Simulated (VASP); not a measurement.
# Al2O3 (P1) in VASP: notebook, part 3 of 3

VASP 6.6.1. Earlier steps stand in the parts before.

### Step 6. Single point, LDA

This run uses another cell than the first one, of 13.04 Å³/atom, 0.969 times its volume.

The input, INCAR:

```
ALGO     = Normal         # electronic algorithm
EDIFF    = 1E-6           # SCF threshold, eV
ENCUT    = 520            # plane-wave cutoff, eV
ISIF     = 2              # what is computed and relaxed
ISMEAR   = 0              # smearing method
LASPH    = True           # aspherical terms in the spheres
LCHARG   = True           # write CHGCAR
LELF     = True           # ELF
LREAL    = False          # projectors in reciprocal space
LVHAR    = True         
LWAVE    = False          # write WAVECAR
NBANDS   = 20             # bands
NELM     = 100            # most SCF steps
PREC     = Accurate       # precision mode
SIGMA    = 0.01           # smearing width, eV
```

The input, KPOINTS:

```
k-points
0
Gamma
  3 3 1
```

The input, POSCAR:

```
Al2O3
1.0
    2.8499507907     -0.0041304878     -0.0009571202
   -1.4285409599      2.4740309093      0.0007106680
   -0.0030971423      0.0008649116      9.2545849533
Al O
2 3
Direct
    0.0182400758      0.0227454339      0.1470575918
    0.0019783599     -0.0054740696      0.8519844327
    0.3489249260      0.6878702032      0.2186604888
    0.6680761589      0.3421231832     -0.0008462793
    0.3343101835      0.6631336267      0.7813178489
```

Potentials or basis: VASP PAW LDA potentials, release 64 (Al, O).

On the command line:

```
> cat potpaw_LDA.64/Al/POTCAR potpaw_LDA.64/O/POTCAR > POTCAR
> mpirun -np 1 vasp_std > vasp.out
```

OUTCAR:

```text
EDIFF = 1E-6
   ENCUT = 520
   ISIF = 2
   ISMEAR = 0
   LASPH = True
   LREAL = False
   NELM = 100
   PREC = Accurate

 ion  position               nearest neighbor table
   1  0.018  0.023  0.147-   3 1.77   3 1.77   3 1.78   4 2.11   4 2.15   4 2.17   2 2.73
   2  0.002  0.995  0.852-   5 1.77   5 1.77   5 1.78   4 2.11   4 2.13   4 2.17   1 2.73
   3  0.349  0.688  0.219-   1 1.77   1 1.77   1 1.78
   4  0.668  0.342  0.999-   1 2.11   2 2.11   2 2.13   1 2.15   2 2.17   1 2.17
   5  0.334  0.663  0.781-   2 1.77   2 1.77   2 1.78

[... 321 lines left out ...]
  -------------------------------------------------------------------------------------
  Total        0.0018651     -0.1935465      0.1648448     -0.2115549      0.0299894      0.0076762
  in kB        0.0458336     -4.7562005      4.0508865     -5.1987382      0.7369578      0.1886340
  external PRESSURE =      -0.2198268 kB  Pullay stress =       0.0000000 kB

 VOLUME and BASIS-vectors are now :
 -----------------------------------------------------------------------------
  energy-cutoff  :      520.00
  volume of cell :       65.20
      direct lattice vectors                 reciprocal lattice vectors
     2.849950791 -0.004130488 -0.000957120     0.351177170  0.202774710  0.000098574
    -1.428540960  2.474030909  0.000710668     0.000586291  0.404537212 -0.000037611
    -0.003097142  0.000864912  9.254584953     0.000036274 -0.000010094  0.108054562

 POSITION                                       TOTAL-FORCE (eV/Angst)
 -----------------------------------------------------------------------------------
      0.01904      0.05632      1.36096        -0.052857      0.011353      0.136884
     -1.41772      2.46122      7.88547        -0.048080      0.057401     -0.065590
      0.01109      1.70056      2.02377         0.033182     -0.002971     -0.087768
      1.41215      0.84453      9.24636         0.041867     -0.017293      0.085484
      0.00303      1.63991      7.23092         0.025888     -0.048492     -0.069012
 -----------------------------------------------------------------------------------
    total drift:                                0.000034      0.000227     -0.000143

  FREE ENERGIE OF THE ION-ELECTRON SYSTEM (eV)
  ---------------------------------------------------
  free  energy   TOTEN  =       -39.9971310531 eV

  energy  without entropy=      -39.9971310531  energy(sigma->0) =      -39.99713105
```

OSZICAR:

```text
N       E                     dE             d eps       ncg     rms          rms(c)
DAV:   1     0.115492443768E+03    0.11549E+03   -0.12187E+04   200   0.108E+03
DAV:   2    -0.359198215482E+02   -0.15141E+03   -0.14670E+03   228   0.249E+02
DAV:   3    -0.448137819279E+02   -0.88940E+01   -0.88614E+01   288   0.615E+01
DAV:   4    -0.448926092844E+02   -0.78827E-01   -0.78804E-01   236   0.631E+00
DAV:   5    -0.448937272072E+02   -0.11179E-02   -0.11179E-02   240   0.740E-01    0.130E+01
DAV:   6    -0.401843445517E+02    0.47094E+01   -0.14488E+01   232   0.272E+01    0.483E+00
DAV:   7    -0.400882533736E+02    0.96091E-01   -0.49693E-01   228   0.491E+00    0.249E+00
DAV:   8    -0.400138433460E+02    0.74410E-01   -0.58598E-02   240   0.211E+00    0.892E-01
DAV:   9    -0.399959686759E+02    0.17875E-01   -0.17937E-02   256   0.112E+00    0.174E-01
DAV:  10    -0.399957987068E+02    0.16997E-03   -0.30356E-03   240   0.355E-01    0.138E-01
DAV:  11    -0.399968068548E+02   -0.10081E-02   -0.29526E-03   228   0.515E-01    0.898E-02
DAV:  12    -0.399969979254E+02   -0.19107E-03   -0.44955E-04   236   0.150E-01    0.571E-02
DAV:  13    -0.399971260802E+02   -0.12815E-03   -0.27108E-04   224   0.119E-01    0.190E-02
DAV:  14    -0.399971305139E+02   -0.44337E-05   -0.22032E-05   256   0.474E-02    0.553E-03
DAV:  15    -0.399971310531E+02   -0.53925E-06   -0.37719E-06   256   0.141E-02
   1 F= -.39997131E+02 E0= -.39997131E+02  d E =-.561748E-13
```

It took 5.2 s on 1 thread of Intel Xeon 6975P-C (Granite Rapids), shared host; peak memory 0.15 GiB.

Results:

```
Free energy            : -39.9971 eV
Pressure               : 0.0 GPa
Largest force          : 0.147 eV/Å
Band gap on the k mesh : 5.03 eV, indirect (least direct gap 5.30 eV)
```

Forces on the atoms (eV/Å):
```
Al  -0.053  0.011  0.137
Al  -0.048  0.057 -0.066
O    0.033 -0.003 -0.088
O    0.042 -0.017  0.085
O    0.026 -0.048 -0.069
```

Caveat: the k points lie up to 0.85 Å⁻¹ apart.

### Step 7. Overview

| cell | gap on the mesh (eV) | pressure (GPa) | largest force (eV/Å) |
| --- | --- | --- | --- |
| a = 2.884, b = 2.884, c = 9.337 Å, angles 90.0, 90.0, 120.0°, 5 atoms | 4.57 | -6.5 | 1.85 |
| a = 2.877, b = 2.880, c = 9.324 Å, angles 90.0, 90.0, 120.0°, 5 atoms | 4.75 | -5.4 | 1.15 |
| a = 2.863, b = 2.870, c = 9.297 Å, angles 90.0, 90.0, 119.9°, 5 atoms | 4.97 | -2.6 | 0.50 |
| a = 2.861, b = 2.868, c = 9.289 Å, angles 90.0, 90.0, 120.0°, 5 atoms | 4.97 | -2.2 | 0.37 |
| a = 2.850, b = 2.857, c = 9.255 Å, angles 90.0, 90.0, 120.1°, 5 atoms | 5.03 | 0.0 | 0.15 |

Alike in all rows: task single point; level LDA; potentials or basis VASP PAW LDA potentials, release 64 (Al, O); no spin polarisation; k mesh 3 × 3 × 1; cutoff (eV) 520; smearing gaussian 0.01 eV.

Caveats: all runs use coarse meshes; forces of over 1 eV/Å act on the atoms, so gaps and moduli don't describe the material at rest (some runs).

Absolute energies hang on the potentials; compare differences alone.
